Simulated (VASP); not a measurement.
W3Br: single point with PBE

The system is W3Br.

```
W Br
1.0
     0.00000    3.22912    3.22912
     3.22912    0.00000    3.22912
     3.22912    3.22912    0.00000
W Br
3 1
Direct
  0.00000 0.00000 0.00000
  0.25000 0.25000 0.25000
  0.75000 0.75000 0.75000
  0.50000 0.50000 0.50000
```

The cell was generated, and may not be a known phase.

```yaml
Program: VASP 6.6.1
Task: single point
Functional: PBE
Potentials_or_basis: VASP PAW PBE potentials, release 64 (W_sv, Br)
Cutoff: 500 eV
k_mesh: 5 × 5 × 5
Occupations: gaussian, width 0.2 eV
Spin: no spin polarisation
Dipole_correction: no
Further_INCAR_settings: ALGO = Normal; EDIFF = 1e-06; NBANDS = 32
```

| Item | Value |
| --- | --- |
| Pressure | 0.3 GPa |
| Band gap on the k mesh | zero (an odd number of electrons rules out a gap without spin polarisation) |

Levels at points of the mesh, in eV from the Fermi level:
| k point | band 22 | band 23 | band 24 | band 25 | band 26 | band 27 | band 28 | band 29 |
| --- | --- | --- | --- | --- | --- | --- | --- | --- |
| (0.00, 0.00, 0.00) | -1.92 | 0.98 | 0.98 | 0.98 | 1.27 | 1.27 | 1.27 | 2.56 |

Wall time 52 s on 1 thread of Intel Xeon 8481C, with other jobs on the host, peak memory 0.21 GiB.

Caveat: spin-orbit coupling is left out, which moves the levels of the heavy elements.
